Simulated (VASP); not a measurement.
Crystal: Mg3S2.

```
CELL_PARAMETERS angstrom
5.66469 0.00000 0.00000
-2.83234 4.90576 0.00000
0.00000 0.00000 3.60797
ATOMIC_POSITIONS crystal
Mg 0.33333 0.66667 0.50000
Mg 0.66667 0.33333 0.50000
Mg 0.00000 0.00000 0.50000
S 0.33333 0.66667 0.00000
S 0.66667 0.33333 0.00000
```

The cell was generated, and may not be a known phase.

| Property | Result |
| --- | --- |
| Program | VASP 6.6.1 |
| Task | relaxation of cell and atoms |
| Functional | PBE |
| Potentials or basis | VASP PAW PBE potentials, release 64 (Mg, S) |
| Cutoff | 600 eV |
| k mesh | 3 × 3 × 5 |
| Occupations | gaussian, width 0.2 eV |
| Spin | no spin polarisation |

At the start: pressure 55.8 GPa; volume 20.05 Å³/atom.

**Question.** Where does the relaxation end?

**Answer.** Over 14 steps the energy falls by 1838.8 meV/atom and the volume is 38.56 Å³/atom (+92.3 %); space group P6/mmm (No. 191, to 0.1 Å) before and after.

The path:
```tsv
step	energy change (eV)	largest force (eV/Å)	pressure (GPa)	volume (Å³)
1	0.0000	0.0000	55.75	100.26
2	-4.5019	0.0000	-6.21	212.36
3	-5.2804	0.0000	-6.25	197.63
4	-5.9722	0.0000	-6.24	185.27
5	-8.5146	0.0000	-1.93	141.13
6	-8.1256	0.0000	11.43	120.29
7	-8.7052	0.0000	0.25	135.16
8	-8.7396	0.0000	2.36	131.01
9	-8.7410	0.0000	1.99	131.65
10	-8.8528	0.0000	1.34	137.34
11	-9.0806	0.0000	-0.01	155.08
12	-9.1844	0.0000	-0.63	193.47
13	-8.9800	0.0000	3.06	189.54
14	-9.1942	0.0000	-0.08	192.81
```

Final structure:
```cif
data_structure
_symmetry_space_group_name_H-M 'P 1'
_symmetry_Int_Tables_number 1
_cell_length_a 7.0583
_cell_length_b 7.0583
_cell_length_c 4.4689
_cell_angle_alpha 90.000
_cell_angle_beta 90.000
_cell_angle_gamma 120.000
_cell_volume 192.81
loop_
_atom_site_label
_atom_site_type_symbol
_atom_site_fract_x
_atom_site_fract_y
_atom_site_fract_z
_atom_site_occupancy
Mg1 Mg 0.33333 0.66667 0.50000 1
Mg2 Mg 0.66667 0.33333 0.50000 1
Mg3 Mg 0.00000 0.00000 0.50000 1
S1 S 0.33333 0.66667 0.00000 1
S2 S 0.66667 0.33333 0.00000 1
```

Caveat: the k points lie up to 0.34 Å⁻¹ apart in the final cell; the volume moved by over 15 % at a fixed basis, so the end points are rough.

The PBE cell relaxation behind this (5 atoms in its input) took 4.9 min of wall time on one MPI rank of Intel Xeon 8481C. Launch command: `mpirun -np 1 vasp_std > vasp.out`. The host was shared with other jobs, which can slow a run.
